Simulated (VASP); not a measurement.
A run of VASP 6.6.1:

File INCAR:

```
ALGO = Normal
EDIFF = 1E-6
ENCUT = 520
GGA = CA
ISIF = 2
ISMEAR = -1
ISPIN = 2
LASPH = True
LCHARG = False
LORBIT = 11
LREAL = False
LWAVE = False
MAGMOM = 1 1
NBANDS = 17
NELM = 150
PREC = Accurate
SIGMA = 0.01
```

File KPOINTS:

```
k-points
0
Gamma
  1 1 1
```

Contents of POSCAR:

```
O
1.0
   12.0000000000      0.0000000000      0.0000000000
    0.0000000000     12.3000000000      0.0000000000
    0.0000000000      0.0000000000     12.6000000000
O
2
Direct
    0.5000000000      0.5000000000      0.4523849040
    0.5000000000      0.5000000000      0.5476150960
```

Potentials or basis: VASP PAW LDA potentials, release 64 (O).

Run with:

```console
$ cat potpaw_LDA.64/O/POTCAR > POTCAR
$ mpirun -np 1 vasp_gam > vasp.out
```

Hardware: 1 thread of Intel Xeon 8481C, with other jobs on the host.

Question: Estimate the wall time of this run.

Answer: It took 2.5 min on 1 thread of Intel Xeon 8481C, with other jobs on the host, peak memory 1 GiB. Counts: scf iterations 23, k points 1.
